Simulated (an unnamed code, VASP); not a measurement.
**Two plane-wave programs on P**

POSCAR

```
P
1.0
    1.7257251780      0.9963478961      3.1296800121
   -1.7257251780      0.9963478961      3.1296800121
    0.0000000000     -1.9926957921      3.1296800121
P
2
Direct
    0.1791520275      0.1791520275      0.1791520275
    0.7729197500      0.7729197500      0.7729197500
```

INCAR.step1

```
SYSTEM = P
ALGO = Normal ; EDIFF = 1E-4
ENCUT = 520 ; GGA = PE
ISMEAR = 0 ; LASPH = .True.
LCHARG = .False. ; LREAL = .False.
LWAVE = .True. ; NBANDS = 12
NELM = 80 ; PREC = Accurate
SIGMA = 0.15
```

The input INCAR.step2:

```
SYSTEM = P
ALGO = Normal ; EDIFF = 1E-6
ENCUT = 520 ; ISIF = 2
ISMEAR = 0 ; ISTART = 1
LASPH = .True. ; LCHARG = .True.
LELF = .True. ; LMIXTAU = .True.
LREAL = .False. ; LVHAR = .True.
LWAVE = .False. ; METAGGA = R2SCAN
NBANDS = 12 ; NELM = 80
PREC = Accurate ; SIGMA = 0.15
```

Contents of KPOINTS:

```
k-points
0
Gamma
  18 18 18
  0 0 0
```

Input for the unnamed code:

```yaml
crystal:
  lattice:
    - [1.725725178, 0.9963478961, 3.1296800121]
    - [-1.725725178, 0.9963478961, 3.1296800121]
    - [0.0, -1.9926957921, 3.1296800121]
  atoms:
    - { symbol: P, position: [0.1791520275, 0.1791520275, 0.1791520275] }
    - { symbol: P, position: [0.77291975, 0.77291975, 0.77291975] }
basis:
  ecutwfc: 500
kpoints:
  mp_grid: { grid: [18, 18, 18] }
hamiltonian:
  xc: r2scan
scf:
  occupations: { method: gaussian, width: 0.15 }
output:
  forces: true
  stress: true
  eigenvalues: true
```

Alike in both runs: task single point; functional r2SCAN; k mesh 18 × 18 × 18; occupations gaussian, width 0.15 eV; no spin polarisation.

|  | VASP | unnamed code |
| --- | --- | --- |
| version | VASP 6.6.1 | unnamed code |
| potentials or method | VASP PAW PBE potentials, release 64 (P) | scalar-relativistic, plane waves, PAW |
| plane-wave cutoff (eV) | 520 | 500 |
| valence electrons in the cell | 10 | 10 |

```tsv
	VASP	unnamed code	unnamed code less VASP
gap on the k mesh at the Fermi level (eV)	none	none	-
pressure (GPa)	13.1	14.1	+0.99
traceless stress, the component that is largest in VASP (GPa)	-3.99	-4.75	-0.768
rms of the force components (eV/Å)	1.836	1.863	+0.0263
```

VASP's potentials were made for PBE, not for r2SCAN. Atom by atom the forces differ by 0.026 eV/Å (rms over components). A gap of «none» marks a metal or a gap that the smearing closes.

Cost of the runs:

|  | unnamed code | VASP |
| --- | --- | --- |
| wall time | 10 s | not given |
| run on | 1 thread | 1 core |
| processor | Intel Xeon 6975P-C (Granite Rapids) | Intel Xeon 6975P-C (Granite Rapids) |
| launch command | `dft run input.yaml --threads 1 --pin off --max-ram 2560MiB --backend cpu --events-out ev --progress --plain --runs-dir out` | `mpirun -np 1 vasp_std > vasp.out` |

Each run was timed once on a shared host, so it is rough. A time includes anything else that the run computed. The unnamed code was a development build.
